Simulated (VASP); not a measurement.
A run of VASP 6.6.1 is set up as follows.

INCAR

```
SYSTEM = MnS
PREC = Accurate
ENCUT = 520
EDIFF = 1E-6
ISMEAR = 0
SIGMA = 0.2
LREAL = .False.
LASPH = .True.
NELM = 100
ALGO = Normal
ISIF = 2
LWAVE = .False.
LCHARG = .True.
LELF = .True.
LVHAR = .True.
NBANDS = 16
```

KPOINTS

```
regular mesh
0
Gamma
  14 14 14
  0 0 0
```

POSCAR

```
MnS
1.0
    0.0000000000      2.4181454520      2.4181454520
    2.4181454520      0.0000000000      2.4181454520
    2.4181454520      2.4181454520      0.0000000000
Mn S
1 1
Direct
    0.0000000000      0.0000000000      0.0000000000
    0.7500000000      0.7500000000      0.7500000000
```

Potentials or basis: VASP PAW LDA potentials, release 64 (Mn_pv, S).

Launch:

```bash
$ cat potpaw_LDA.64/Mn_pv/POTCAR potpaw_LDA.64/S/POTCAR > POTCAR
$ mpirun -np 1 vasp_std > vasp.out
```

Q: What does it give for the pressure?

A: 3.7 GPa.

Caveat: the run has no spin polarisation; semilocal functionals often make such compounds metallic where correlation or magnetic order opens a gap, which also shifts bond lengths. Spin polarisation is off, so any magnetic state and its effect on volume and gap are missing.

Cost: the LDA single point behind this (2 atoms in its input) took 31 s (wall time) on one MPI rank of Intel Xeon Platinum 8488C (Sapphire Rapids). The host was shared, so the time is rough.
